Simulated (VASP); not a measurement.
Set up this calculation in VASP 6.6.1, as the native input.

- Task: single point
- Functional: PBE
- Potentials or basis: VASP PAW PBE potentials, release 64 (Pb_d, Se)
- Cutoff: 500 eV
- k mesh: 6 × 6 × 6
- Occupations: gaussian, width 0.02 eV
- Spin: no spin polarisation
- Dipole correction: no
- Further INCAR settings: ALGO = Normal; EDIFF = 1e-06; NBANDS = 17

The structure of PbSe lies in POSCAR:

```
PbSe
1.0
   -0.0306065000      3.0606500000      3.0606500000
    3.0606500000     -0.0306065000      3.0606500000
    3.0300435000      3.0300435000      0.0000000000
Pb Se
1 1
Direct
    0.0000000000      0.0000000000      0.0000000000
    0.5000000000      0.5000000000      0.5000000000
```

These files were run (other wordings do the same):

INCAR

```
ALGO = Normal
EDIFF = 1E-6
ENCUT = 500
GGA = PE
GGA_COMPAT = False
ISIF = 2
ISMEAR = 0
LASPH = True
LCHARG = False
LREAL = False
LWAVE = False
NBANDS = 17
NELM = 120
PREC = Accurate
SIGMA = 0.02
```

KPOINTS

```
k-points
0
Gamma
  6 6 6
```

Potentials or basis: VASP PAW PBE potentials, release 64 (Pb_d, Se).

Command:

```bash
$ cat potpaw_PBE.64/Pb_d/POTCAR potpaw_PBE.64/Se/POTCAR > POTCAR
$ mpirun -np 1 vasp_std > vasp.out
```

Results of the run:

```
Pressure               : 2.4 GPa
Band gap on the k mesh : 0.20 eV (least direct gap 0.28 eV)
```

Caveat: spin-orbit coupling is left out, which moves the levels of the heavy elements.

It took 29 s on 1 thread of Intel Xeon 8259CL, on a shared host, peak memory 0.2 GiB.
